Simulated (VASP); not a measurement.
# C (P-1) in VASP: notebook

Runs on C. Level: PBEsol. Tasks: single point.

Program: VASP 6.6.1. These are calculated values, not measurements. Logs are shortened: lines on timing, memory, paths and dates and some standing lists are left out, and cuts for length are marked.

## (1) The cell of the first run

The typed cell holds 6 atoms: a = 2.459 Å, b = 2.459 Å, c = 11.158 Å, α = 78.48°, β = 79.42°, γ = 60.00°.

## (2) Single point, PBEsol (the part above a cut slid along it)

Input file INCAR:

```
SYSTEM = C
ALGO     = Normal         ! electronic algorithm
EDIFF    = 1E-7           ! SCF threshold, eV
ENCUT    = 520            ! plane-wave cutoff, eV
GGA      = PS             ! functional
ISIF     = 2              ! what is computed and relaxed
ISMEAR   = 0              ! smearing method
LASPH    = .True.         ! aspherical terms in the spheres
LCHARG   = .False.        ! write CHGCAR
LREAL    = .False.        ! projectors in reciprocal space
LWAVE    = .False.        ! write WAVECAR
NBANDS   = 21             ! bands
NELM     = 80             ! most SCF steps
PREC     = Accurate       ! precision mode
SIGMA    = 0.05           ! smearing width, eV
```

Input file KPOINTS:

```
k-points
0
Gamma
  12 12 3
  0 0 0
```

Input file POSCAR:

```
C
1.0
    0.0000000000      2.4588631543      0.0000000000
   -2.1294220588      1.2294315772      0.0088643343
   -1.3458548083      2.0490526286     10.8853881515
C
6
Direct
    0.4166520876      0.8888677917      0.1666968199
    0.4166520876     -0.2222433194      0.8333634866
   -0.0833479124      0.3333122361      0.5000301532
    0.2499979124     -0.3333344583      0.5000031801
    0.7499979124      0.2222210972      0.1666698468
   -0.2500020876      0.1111099861      0.8333365134
```

Potentials or basis: VASP PAW PBE potentials, release 64 (C).

On the command line:

```sh
$ cat potpaw_PBE.64/C/POTCAR > POTCAR
$ mpirun -np 1 vasp_std > vasp.out
```

OUTCAR:

```text
SYSTEM = C
   EDIFF = 1E-7
   ENCUT = 520
   GGA = PS
   ISIF = 2
   ISMEAR = 0
   LASPH = .True.
   LREAL = .False.
   NELM = 80
   PREC = Accurate

 ion  position               nearest neighbor table
   1  0.417  0.889  0.167-   5 1.42   5 1.42   5 1.42
   2  0.417  0.778  0.833-   6 1.42   6 1.42   6 1.42
   3  0.917  0.333  0.500-   4 1.42   4 1.42   4 1.42
   4  0.250  0.667  0.500-   3 1.42   3 1.42   3 1.42
   5  0.750  0.222  0.167-   1 1.42   1 1.42   1 1.42
   6  0.750  0.111  0.833-   2 1.42   2 1.42   2 1.42

  LATTYP: Found a triclinic cell.
 ALAT       =     2.4588631543
 B/A-ratio  =     1.0000008991
 C/A-ratio  =     4.4846874682
 COS(alpha) =     0.0163456480
 COS(beta)  =     0.1486539857
 COS(gamma) =     0.4999995504

  Lattice vectors:

 A1 = (   0.0000000000,   2.4588631543,   0.0000000000)
 A2 = (   2.1294220588,   1.2294315771,  -0.0088643343)
 A3 = (  -0.7835672505,   1.6392421029, -10.8765238172)

Analysis of symmetry for initial positions (statically):
=====================================================================
 Subroutine PRICEL returns:
 Original cell was already a primitive cell.

 Routine SETGRP: Setting up the symmetry group for a
 triclinic supercell.

 Subroutine GETGRP returns: Found  2 space group operations
 (whereof  1 operations were pure point group operations)
 out of a pool of  2 trial point group operations.

The static configuration has the point symmetry C_1 .
 The point group associated with its full space group is S_2 .

Analysis of symmetry for dynamics (positions and initial velocities):
=====================================================================
 Subroutine PRICEL returns:
 Original cell was already a primitive cell.

 Routine SETGRP: Setting up the symmetry group for a
 triclinic supercell.

 Subroutine GETGRP returns: Found  2 space group operations
 (whereof  1 operations were pure point group operations)
 out of a pool of  2 trial point group operations.

The dynamic configuration has the point symmetry C_1 .
 The point group associated with its full space group is S_2 .

 Subroutine INISYM returns: Found  2 space group operations
 (whereof  1 operations are pure point group operations),
 and found     1 'primitive' translations

----------------------------------------------------------------------------------------

                                     Primitive cell

  volume of cell :      56.9661

  direct lattice vectors                    reciprocal lattice vectors
     0.000000000  2.458863154  0.000000000     0.234607560  0.406692011 -0.047548660
    -2.129422059  1.229431577  0.008864334    -0.469852814  0.000000000 -0.058091972
    -1.345854808  2.049052629 10.885388152     0.000382617  0.000000000  0.091913576

  length of vectors
     2.458863154  2.458865365 11.158029264     0.471910981  0.473430401  0.091914372

  position of ions in fractional coordinates (direct lattice)
     0.416652088  0.888867792  0.166696820
     0.416652088  0.777756681  0.833363487
     0.916652088  0.333312236  0.500030153
     0.249997912  0.666665542  0.500003180
     0.749997912  0.222221097  0.166669847
     0.749997912  0.111109986  0.833336513

  ion indices of the primitive-cell ions
   primitive index   ion index
                 1           1
                 2           2
                 3           3
                 4           4
                 5           5
                 6           6

----------------------------------------------------------------------------------------

 KPOINTS: k-points

Automatic generation of k-mesh.
 Grid dimensions read from file:
 generate k-points for:   12   12    3

 Generating k-lattice:

  Cartesian coordinates                     Fractional coordinates (reciprocal lattice)
     0.019550630  0.033891001 -0.003962388     0.083333333  0.000000000  0.000000000
    -0.039154401  0.000000000 -0.004840998     0.000000000  0.083333333  0.000000000
     0.000127539  0.000000000  0.030637859     0.000000000  0.000000000  0.333333333

  Length of vectors
     0.039325915  0.039452533  0.030638124

  Shift w.r.t. Gamma in fractional coordinates (k-lattice)
     0.000000000  0.000000000  0.000000000

 Subroutine IBZKPT returns following result:
 ===========================================

 Found    218 irreducible k-points:

 Following reciprocal coordinates:
            Coordinates               Weight
  0.000000  0.000000  0.000000      1.000000
  0.083333 -0.000000 -0.000000      2.000000
  0.166667  0.000000 -0.000000      2.000000
  0.250000 -0.000000 -0.000000      2.000000
  0.333333 -0.000000  0.000000      2.000000
  0.416667  0.000000 -0.000000      2.000000
[... 16 lines left out ...]
  0.250000  0.166667 -0.000000      2.000000
  0.333333  0.166667  0.000000      2.000000
 [... further k-points ...]
   k-points           NKPTS =    218   k-points in BZ     NKDIM =    218   number of bands    NBANDS=     21
   number of dos      NEDOS =    301   number of ions     NIONS =      6
   total plane-waves  NPLWV =  27216
   dimension x,y,z NGX =    18 NGY =   18 NGZ =   84
   dimension x,y,z NGXF=    36 NGYF=   36 NGZF=  168
   ions per type =               6
   NGX,Y,Z   is equivalent  to a cutoff of  12.17, 12.17, 12.52 a.u.
   NGXF,Y,Z  is equivalent  to a cutoff of  24.34, 24.34, 25.03 a.u.
 SYSTEM =  C
   PREC   = accura    normal or accurate (medium, high low for compatibility)
   ISTART =      0    job   : 0-new  1-cont  2-samecut
   ICHARG =      2    charge: 1-file 2-atom 10-const
   ISPIN  =      1    spin polarized calculation?
   LNONCOLLINEAR =      F non collinear calculations
   LSORBIT =      F    spin-orbit coupling
   LASPH  =      T    aspherical Exc in radial PAW
   ENCUT  =  520.0 eV  38.22 Ry    6.18 a.u.   4.57  4.57 20.75*2*pi/ulx,y,z
   NELM   =     80;   NELMIN=  2; NELMDL= -5     # of ELM steps
   EDIFF  = 0.1E-06   stopping-criterion for ELM
   LREAL  =      F    real-space projection
   EDIFFG = 0.1E-05   stopping-criterion for IOM
   NSW    =      0    number of steps for IOM
   IBRION =     -1    ionic relax: 0-MD 1-quasi-New 2-CG
   NFREE  =      0    steps in history (QN), initial steepest desc. (CG)
   ISIF   =      2    stress and relaxation
   ISYM   =      2    0-nonsym 1-usesym 2-fastsym
   POTIM  = 0.5000    time-step for ionic-motion
   TEBEG  =    0.0;   TEEND  =   0.0 temperature during run
   PSTRESS=    0.0 pullay stress
   NELECT =      24.0000    total number of electrons
   NUPDOWN=      -1.0000    fix difference up-down
   EMIN   =  10.00;   EMAX   =-10.00  energy-range for DOS
   EFERMI =   0.00;   METHOD = LEGACY
   ISMEAR =     0;   SIGMA  =   0.05  broadening in eV -4-tet -1-fermi 0-gaus
   EFERMI_NEDOS =   21; number of points for ismear=-14 and -15
   IALGO  =     38    algorithm
   IMIX   =      4    mixing-type and parameters
     AMIX     =   0.40;   BMIX     =  1.00
     AMIX_MAG =   1.60;   BMIX_MAG =  1.00
  volume/ion in A,a.u.               =       9.49        64.07
  Fermi-wavevector in a.u.,A,eV,Ry     =   1.227269  2.319202 20.492948  1.506189
  Thomas-Fermi vector in A             =   2.362239
   LORBIT       =      0    0 simple, 1 ext, 2 COOP (PROOUT), +10 PAW based schemes
   GGA     = PS    functional components
   LHFCALC =     F    Hartree Fock is set to
   AEXX    =    0.0000 exact exchange contribution
   IVDW    =     0    specifies the selected vdW correction
   LEPSILON=     F    determine dielectric tensor
   LRPA    =     F    only Hartree local field effects (RPA)
 non-spin polarized calculation
 Gauss-broadening in eV      SIGMA  =   0.05
  energy-cutoff  :      520.00
  volume of cell :       56.97
 maximum number of plane-waves:      1560
   NGX =  9   NGY =  9   NGZ = 41

 number of electron      23.9999998 magnetization

 Free energy of the ion-electron system (eV)
  ---------------------------------------------------
  ext. energy  EPLUGINS =         0.00000000
  ---------------------------------------------------
  free energy    TOTEN  =       -57.86005998 eV

  energy without entropy =      -57.85987004  energy(sigma->0) =      -57.85996501

 E-fermi :   3.9879     XC(G=0): -10.0112

 val. band max:        3.9327555651   @ k =  -0.3333   0.3333   0.3333
 cond. band min:       4.0454145317   @ k =  -0.3333   0.3333   0.3333
 fundamental gap:      0.1126589665
 Fermi energy:         3.9879116406

 k-point     1 :       0.0000    0.0000    0.0000
  band No.  band energies     occupation
      1     -15.6295      2.00000
      2     -15.5077      2.00000
      3     -15.5075      2.00000
      4      -4.0477      2.00000
      5      -4.0474      2.00000
      6      -3.0126      2.00000
[... 13 lines left out ...]
     20      12.3544      0.00000
     21      12.3615      0.00000

 k-point     2 :       0.0833   -0.0000   -0.0000
  band No.  band energies     occupation
      1     -15.4633      2.00000
      2     -15.3495      2.00000
      3     -15.3369      2.00000
      4      -3.8924      2.00000
      5      -3.7999      2.00000
      6      -2.8231      2.00000
[... 13 lines left out ...]
     20      13.0448      0.00000
     21      13.0653      0.00000

 k-point     3 :       0.1667    0.0000   -0.0000
  band No.  band energies     occupation
      1     -14.9665      2.00000
      2     -14.8638      2.00000
      3     -14.8395      2.00000
      4      -3.3372      2.00000
      5      -3.1565      2.00000
      6      -2.2605      2.00000
[... 13 lines left out ...]
     20      13.4794      0.00000
     21      13.5536      0.00000
[... 457 lines left out ...]
 k-point    23 :       0.2500    0.1667   -0.0000
  band No.  band energies     occupation
      1     -14.4658      2.00000
      2     -14.3978      2.00000
      3     -14.3347      2.00000
      4      -2.8625      2.00000
      5      -2.4180      2.00000
      6      -2.3957      2.00000
[... 13 lines left out ...]
     20      12.9115      0.00000
     21      13.3141      0.00000

 k-point    24 :       0.3333    0.1667    0.0000
  band No.  band energies     occupation
      1     -13.6488      2.00000
      2     -13.5939      2.00000
      3     -13.5251      2.00000
      4      -3.7405      2.00000
      5      -3.7223      2.00000
      6      -3.7196      2.00000
[... 13 lines left out ...]
     20      14.0824      0.00000
     21      14.1819      0.00000

 [... further k-points ...]

------------------------ aborting loop because EDIFF is reached ----------------------------------------

  FORCE on cell =-STRESS in cart. coord.  units (eV):
  Direction    XX          YY          ZZ          XY          YZ          ZX
  --------------------------------------------------------------------------------------
  -------------------------------------------------------------------------------------
  Total        0.3739126      0.3672661     -0.0546098     -0.0130271      0.0010982     -0.0227711
  in kB       10.5163300     10.3293985     -1.5359052     -0.3663879      0.0308866     -0.6404401
  external PRESSURE =       6.4366077 kB  Pullay stress =       0.0000000 kB

 VOLUME and BASIS-vectors are now :
 -----------------------------------------------------------------------------
  energy-cutoff  :      520.00
  volume of cell :       56.97
      direct lattice vectors                 reciprocal lattice vectors
     0.000000000  2.458863154  0.000000000     0.234607560  0.406692011 -0.047548660
    -2.129422059  1.229431577  0.008864334    -0.469852814  0.000000000 -0.058091972
    -1.345854808  2.049052629 10.885388152     0.000382617  0.000000000  0.091913576

 POSITION                                       TOTAL-FORCE (eV/Angst)
 -----------------------------------------------------------------------------------
     -2.11712      2.45886      1.82244        -0.001114      0.001979      0.003482
     -2.77776      3.68829      9.07838         0.001425      0.000839     -0.001596
     -1.38273      3.68829      5.44598         0.001056     -0.000195      0.008471
     -2.09254      2.45886      5.44864        -0.001056      0.000195     -0.008471
     -0.69752      2.45886      1.81624        -0.001425     -0.000839      0.001596
     -1.35815      3.68829      9.07218         0.001114     -0.001979     -0.003482
 -----------------------------------------------------------------------------------
    total drift:                                0.000000     -0.000000     -0.000000

  FREE ENERGIE OF THE ION-ELECTRON SYSTEM (eV)
  ---------------------------------------------------
  free  energy   TOTEN  =       -57.8600599790 eV

  energy  without entropy=      -57.8598700385  energy(sigma->0) =      -57.85996501
```

It took 2.3 min on 1 thread of AMD EPYC 9R45 (Zen 5), shared host; peak memory 0.26 GiB.

Results:

* Free energy: -57.8601 eV
* Pressure: 0.6 GPa
* Largest force: 0.009 eV/Å

Forces in eV/Å, atoms in the order of the input:
```
C   -0.001  0.002  0.003
C    0.001  0.001 -0.002
C    0.001  0.000  0.008
C   -0.001  0.000 -0.008
C   -0.001 -0.001  0.002
C    0.001 -0.002 -0.003
```

Caveat: the cell differs from its parent crystal (the part above a cut slid along it); this functional lacks dispersion, which binds layers or chains, so the pressure and a relaxed spacing across them are unreliable; the PAW data sets were made with another functional, which shifts forces and pressure a little.

## (3) Single point, PBEsol (the part above a cut slid along it)

Input file INCAR:

```
SYSTEM = C
PREC = Accurate ; ENCUT = 520
EDIFF = 1E-7 ; ISMEAR = 0
SIGMA = 0.05 ; LREAL = .FALSE.
LASPH = .TRUE. ; NELM = 100
ALGO = Normal ; ISIF = 2
LWAVE = .FALSE. ; LCHARG = .TRUE.
GGA = PS ; LELF = .TRUE.
LVHAR = .TRUE. ; NBANDS = 21
```

Input file KPOINTS:

```
Automatic mesh
0
G
  12 12 3
  0 0 0
```

Input file POSCAR:

```
C
1.0
    0.0000000000      2.4588631543      0.0000000000
   -2.1294220588      1.2294315772      0.0088643343
   -0.9909511319      2.2539578915     10.8839107624
C
6
Direct
    0.3888692843      0.9166505950      0.1666968199
    0.2777581732     -0.0833494050      0.8333634866
   -0.1666862713      0.4166505950      0.5000301532
    0.1666640491     -0.2500005950      0.5000031801
    0.7222196046      0.2499994050      0.1666698468
   -0.3888915065      0.2499994050      0.8333365134
```

Potentials or basis: VASP PAW PBE potentials, release 64 (C).

On the command line:

```sh
$ cat potpaw_PBE.64/C/POTCAR > POTCAR
$ mpirun -np 1 vasp_std > vasp.out
```

Run time: 2.4 min. Hardware: 1 thread of AMD EPYC 9R45 (Zen 5), shared host; peak memory 0.26 GiB.

Results (log left out):

- Free energy: -57.8601 eV
- Pressure: 0.6 GPa
- Largest force: 0.009 eV/Å

Forces in eV/Å, atoms in the order of the input:
```
C   -0.001  0.002  0.004
C   -0.002 -0.001 -0.001
C   -0.001 -0.001  0.009
C    0.001  0.001 -0.009
C    0.002  0.001  0.001
C    0.001 -0.002 -0.004
```

Stress tensor (GPa, compression positive):
```
 1.01 -0.01  0.02
-0.01  1.08  0.05
 0.02  0.05 -0.16
```

Caveat: the cell differs from its parent crystal (the part above a cut slid along it); this functional lacks dispersion, which binds layers or chains, so the pressure and a relaxed spacing across them are unreliable; the PAW data sets were made with another functional, which shifts forces and pressure a little.

[end of part 1 of 2]
